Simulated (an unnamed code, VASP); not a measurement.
# One calculation of Al2O3, two programs

File INCAR:

```
SYSTEM = Al2O3
ALGO = Normal ; EDIFF = 1E-6
ENCUT = 600 ; GGA = PE
GGA_COMPAT = .FALSE. ; ISIF = 2
ISMEAR = 0 ; LASPH = .TRUE.
LCHARG = .FALSE. ; LREAL = .FALSE.
LWAVE = .FALSE. ; NBANDS = 20
NELM = 120 ; PREC = Accurate
SIGMA = 0.05
```

Contents of KPOINTS:

```
k-points
0
G
  9 9 9
  0 0 0
```

File POSCAR:

```
Al2O3
1.0
    1.5172123563      0.8759629623      5.8351300435
   -1.5172123563      0.8759629623      5.8351300435
    0.0000000000     -1.7519259246      5.8351300435
Al O
2 3
Direct
    0.8190257710      0.8190257710      0.8190257710
    0.3067749884      0.3067749884      0.3067749884
    0.9718328400      0.9718328400      0.9718328400
    0.4178835505      0.4178835505      0.4178835505
    0.1934781351      0.1934781351      0.1934781351
```

Input for the unnamed code:

```yaml
crystal:
  lattice:
    - [1.5172123563, 0.8759629623, 5.8351300435]
    - [-1.5172123563, 0.8759629623, 5.8351300435]
    - [0.0, -1.7519259246, 5.8351300435]
  atoms:
    - { symbol: Al, position: [0.819025771, 0.819025771, 0.819025771] }
    - { symbol: Al, position: [0.3067749884, 0.3067749884, 0.3067749884] }
    - { symbol: O, position: [0.97183284, 0.97183284, 0.97183284] }
    - { symbol: O, position: [0.4178835505, 0.4178835505, 0.4178835505] }
    - { symbol: O, position: [0.1934781351, 0.1934781351, 0.1934781351] }
basis:
  ecutwfc: 520.0
kpoints:
  mp_grid: { grid: [9, 9, 9] }
hamiltonian:
  xc: pbe
  pseudopotentials: { kind: paw, paw: { folder: soft_1 } }
scf:
  occupations: { method: gaussian, width: 0.05 }
output:
  forces: true
  stress: true
  eigenvalues: true
```

Alike in both runs: task single point; functional PBE; k mesh 9 × 9 × 9; occupations gaussian, width 0.05 eV; no spin polarisation.

|  | VASP | unnamed code |
| --- | --- | --- |
| version | VASP 6.6.1 | unnamed code |
| potentials or method | VASP PAW PBE potentials, release 64 (Al, O), cutoff 600 eV | scalar-relativistic, plane waves, PAW |
| valence electrons in the cell | 24 | 24 |

|  | VASP | unnamed code | unnamed code less VASP |
| --- | --- | --- | --- |
| gap on the k mesh at the Fermi level (eV) | 3.69 | 3.69 | +0.002 |
| least direct gap on the mesh (eV) | 3.69 | 3.69 | +0.002 |
| pressure (GPa) | 1.5 | 1.8 | +0.31 |
| traceless stress, the component that is largest in VASP (GPa) | -7.30 | -7.31 | -0.007 |
| rms of the force components (eV/Å) | 1.329 | 1.329 | -0.0002 |

Atom by atom the forces differ by 0.003 eV/Å (rms over components).

Run times:

- unnamed code: 7.6 s of wall time on 1 thread of an Intel Xeon Platinum 8259CL (Skylake/Cascade Lake), started by `dft run input.yaml --threads 1 --pin off --max-ram 2048MiB --backend cpu --events-out ev --progress --plain --runs-dir out`.

Each run was timed once on a host shared with other jobs, which can slow it. A run may also have computed things that aren't shown. The unnamed code was a development build. These times show the scale of the cost.
